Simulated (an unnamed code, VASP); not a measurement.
## Lu in VASP and in the unnamed code

INCAR

```
PREC = Accurate
ENCUT = 520
EDIFF = 1E-6
ISMEAR = -1
SIGMA = 0.01
LREAL = F
LASPH = T
NELM = 80
ALGO = Normal
ISIF = 2
LWAVE = F
LCHARG = F
GGA = CA
NBANDS = 32
```

Contents of KPOINTS:

```
Automatic mesh
0
Gamma
  11 11 6
```

File POSCAR:

```
Lu
1.0
    3.3823924653      0.0000000000      0.0000000000
   -1.6911962327      2.9292378005      0.0000000000
    0.0000000000      0.0000000000      5.2524129119
Lu
2
Direct
    0.3333333333      0.6666666667      0.2500000000
    0.6666666667      0.3333333333      0.7500000000
```

Input for the unnamed code:

```yaml
crystal:
  lattice:
    - [3.3823924653, 0.0, 0.0]
    - [-1.6911962327, 2.9292378005, 0.0]
    - [0.0, 0.0, 5.2524129119]
  atoms:
    - { symbol: Lu, position: [0.3333333333, 0.6666666667, 0.25] }
    - { symbol: Lu, position: [0.6666666667, 0.3333333333, 0.75] }
hamiltonian:
  xc: lda
  pseudopotentials:
    kind: paw
    paw:
      Lu: "pseudopotentials/Lu.paw"
basis:
  ecutwfc: 420
  fft_grid_basis: typed
kpoints:
  mp_grid: { grid: [11, 11, 6], shift: [0, 0, 0] }
magnetization:
  spin_polarized: false
scf:
  occupations: { method: fermi_dirac, width: 0.01 }
  lower_state_search: "off"
output:
  stress: true
```

Alike in both runs: task single point; functional LDA; k mesh 11 × 11 × 6; occupations fermi-dirac, width 0.01 eV; no spin polarisation.

```csv
,VASP,unnamed code
version,VASP 6.6.1,unnamed code
potentials or method,"VASP PAW PBE potentials, release 64 (Lu)","plane waves (420 eV) with PAW, scalar-relativistic"
plane-wave cutoff (eV),520,420
valence electrons in the cell,50,50
```

The unnamed code gave:

```
pressure (GPa)                                                : -0.3
traceless stress, the component that is largest in VASP (GPa) : -0.42
```

**Question.** Which values does VASP return?

**Answer.** Pressure (GPa): -0.1; traceless stress, the component that is largest in VASP (GPa): -0.47.

VASP's potentials were made for PBE, not for LDA, and the unnamed code warns of the same on its side. LDA's correlation is that of Perdew and Zunger in VASP and of Perdew and Wang (1992) in the unnamed code.

Spin-orbit coupling is off throughout.

How long it took:

|  | VASP | unnamed code |
| --- | --- | --- |
| wall time | not given | 1.2 s |
| run on | 1 core | 2 threads |
| processor | Intel Xeon Platinum 8488C (Sapphire Rapids) | AMD EPYC 9R45 (Zen 5) |
| launch command | `mpirun -np 1 vasp_std > vasp.out` | `dft run input.yaml --threads 2 --pin off --max-ram 5120MiB --backend cpu --events-out ev --progress --plain --runs-dir out` |

Each time is that of a single run on a shared host, so it is rough. A run may also have computed things that aren't shown. The unnamed code was a development build.
